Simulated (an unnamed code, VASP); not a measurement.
## Two plane-wave programs on TiAlF

```xyz
3
Lattice="4.1155 0.0000 0.0000 0.0000 4.1155 0.0000 0.0000 0.0000 2.8938" Properties=species:S:1:pos:R:3 pbc="T T T"
Ti    2.0577    2.0577    1.4469
Al    0.0000    0.0000    0.0000
F     2.0577    2.0577    0.0000
```

Alike in both runs: task single point; functional PBE; k mesh 4 × 4 × 6; occupations gaussian, width 0.1 eV; collinear spin.

|  | VASP | unnamed code |
| --- | --- | --- |
| version | VASP 6.6.1 | unnamed code |
| potentials or method | VASP PAW PBE potentials, release 64 (Ti_sv, Al, F) | scalar-relativistic, plane waves, PAW |
| plane-wave cutoff (eV) | 520 | 420 |
| valence electrons in the cell | 22 | 22 |

|  | VASP | unnamed code | unnamed code less VASP |
| --- | --- | --- | --- |
| gap on the k mesh at the Fermi level (eV) | none | none | - |
| net moment per atom (μB) | 0.18 | 0.18 | -0.002 |
| size of the moment on the site where the two differ most (μB) | 0.51 | 0.25 | -0.266 |

Site moments also hang on the region over which each program counts them. A gap of «none» marks a metal or a gap that the smearing closes.

The k mesh is coarse, so the values compare programs but aren't converged.

Time and hardware:

- unnamed code: 10 s of wall time on 1 thread of an Intel Xeon at 2.5 GHz (Skylake/Cascade Lake), started by `dft run input.yaml --threads 1 --pin off --max-ram 2560MiB --backend cpu --events-out ev --progress --plain --runs-dir out`.

Each time is that of a single run on a shared host, so it is rough. A run may also have computed things that aren't shown. The unnamed code was a development build.
